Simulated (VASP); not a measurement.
A run of VASP 6.6.1:

File POSCAR:

```
LiF
1.0
    0.0000000000      2.0130000000      2.0130000000
    2.0130000000      0.0000000000      2.0130000000
    2.0130000000      2.0130000000      0.0000000000
Li F
1 1
Direct
    0.0000000000      0.0000000000      0.0000000000
    0.5000000000      0.5000000000      0.5000000000
```

File INCAR.step1:

```
PREC = Accurate
ENCUT = 650
EDIFF = 1E-5
ISMEAR = 0
SIGMA = 0.01
LREAL = False
LASPH = True
NELM = 120
ALGO = Normal
ISIF = 2
LWAVE = True
LCHARG = False
GGA = PE
NBANDS = 12
GGA_COMPAT = False
```

Contents of INCAR.step2:

```
PREC = Accurate
ENCUT = 650
EDIFF = 1E-6
ISMEAR = 0
SIGMA = 0.01
LREAL = False
LASPH = True
NELM = 120
ALGO = Normal
ISIF = 2
LWAVE = False
LCHARG = False
GGA = PE
LHFCALC = True
AEXX = 0.25
PRECFOCK = Normal
ISTART = 1
NBANDS = 12
GGA_COMPAT = False
```

File KPOINTS:

```
Automatic mesh
0
Gamma
  3 3 3
```

Potentials or basis: VASP PAW PBE potentials, release 64 (Li_sv, F).

Command:

```sh
$ cat potpaw_PBE.64/Li_sv/POTCAR potpaw_PBE.64/F/POTCAR > POTCAR
$ cp INCAR.step1 INCAR
$ mpirun -np 1 vasp_std > vasp.out
$ cp INCAR.step2 INCAR
$ mpirun -np 1 vasp_std > vasp.out
```

Hardware: 1 thread of Intel Xeon 8481C, with other jobs on the host.

Estimate the wall time of this run.

It took 21 s on 1 thread of Intel Xeon 8481C, with other jobs on the host, peak memory 0.13 GiB. Counts: k points 4.
